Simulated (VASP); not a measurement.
Crystal: NaI.

```
CELL_PARAMETERS angstrom
-0.09043 3.22963 3.22963
3.22963 -0.09043 3.22963
3.13920 3.13920 0.00000
ATOMIC_POSITIONS crystal
Na 0.00000 0.00000 0.00000
I 0.50000 0.50000 0.50000
```

This cell differs from its parent crystal: shear xy strain -5.6%.

Base run:

| Item | Value |
| --- | --- |
| Program | VASP 6.6.1 |
| Functional | HSE06 |
| Potentials or basis | VASP PAW PBE potentials, release 64 (Na_pv, I) |
| Cutoff | 520 eV |
| k mesh | 6 × 6 × 6 |
| Occupations | gaussian, width 0.01 eV |
| Spin | no spin polarisation |

Its results: band gap on the k mesh 4.52 eV; pressure 0.2 GPa.

The run is repeated on the same cell with these changes: functional from HSE06 to r2SCAN; k mesh from 6 × 6 × 6 to 8 × 8 × 8. What comes out?

Band gap on the k mesh 4.31 eV; pressure 0.0 GPa.

Several settings changed at once.

Caveats: the PAW data sets were made with another functional, which shifts forces and pressure a little; spin-orbit coupling is left out, which moves the levels of the heavy elements.

A k mesh can miss the band edges.

Wall-clock times with 2 atoms in the input: r2SCAN single point, 3.2 min on one MPI rank of AMD EPYC 9R45 (Zen 5); HSE06 single point, 56 min on 2 MPI ranks of Intel Xeon Platinum 8259CL (Skylake/Cascade Lake). Each time covers all that its run computed. The hosts were shared, so the times are rough.
